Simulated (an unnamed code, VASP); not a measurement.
# One calculation of Sc2SiF2, two programs

```xyz
5
Lattice="-1.9039 1.9039 4.9591 1.9039 -1.9039 4.9591 1.9039 1.9039 -4.9591" Properties=species:S:1:pos:R:3 pbc="T T T"
Sc    0.0000    0.0000    3.7193
Sc    0.0000    0.0000    6.1988
Si    0.0000    0.0000    0.0000
F     0.0000    1.9039    2.4795
F     1.9039    0.0000    2.4795
```

Change from the starting cell: species swapped into the HoCo2B2 type (I4/mmm, No. 139).

Alike in both runs: task single point; functional PBE; k mesh 6 × 6 × 6; occupations gaussian, width 0.1 eV; no spin polarisation.

|  | VASP | unnamed code |
| --- | --- | --- |
| version | VASP 6.6.1 | unnamed code |
| potentials or method | VASP PAW PBE potentials, release 64 (Sc_sv, Si, F) | scalar-relativistic, plane waves, PAW |
| plane-wave cutoff (eV) | 600 | 420 |
| valence electrons in the cell | 40 | 40 |

```csv
,VASP,unnamed code,unnamed code less VASP
gap on the k mesh at the Fermi level (eV),none,none,-
pressure (GPa),3.0,2.8,-0.22
"traceless stress, the component that is largest in VASP (GPa)",21.47,21.39,-0.079
rms of the force components (eV/Å),1.133,1.132,-0.0009
```

Atom by atom the forces differ by 0.001 eV/Å (rms over components). A gap of «none» marks a metal or a gap that the smearing closes. The functional is the same, so the differences come from potentials, cutoffs and numerics.

The k mesh is coarse, so the values compare programs but aren't converged.

Cost of the runs:

- unnamed code: 6.3 s of wall time on 1 thread of an Intel Xeon at 2.5 GHz (Skylake/Cascade Lake), started by `dft run input.yaml --threads 1 --pin off --max-ram 2560MiB --backend cpu --events-out ev --progress --plain --runs-dir out`.

Each time is that of a single run on a shared host, so it is rough. A run may also have computed things that aren't shown. The unnamed code was a development build. These times show the scale of the cost.
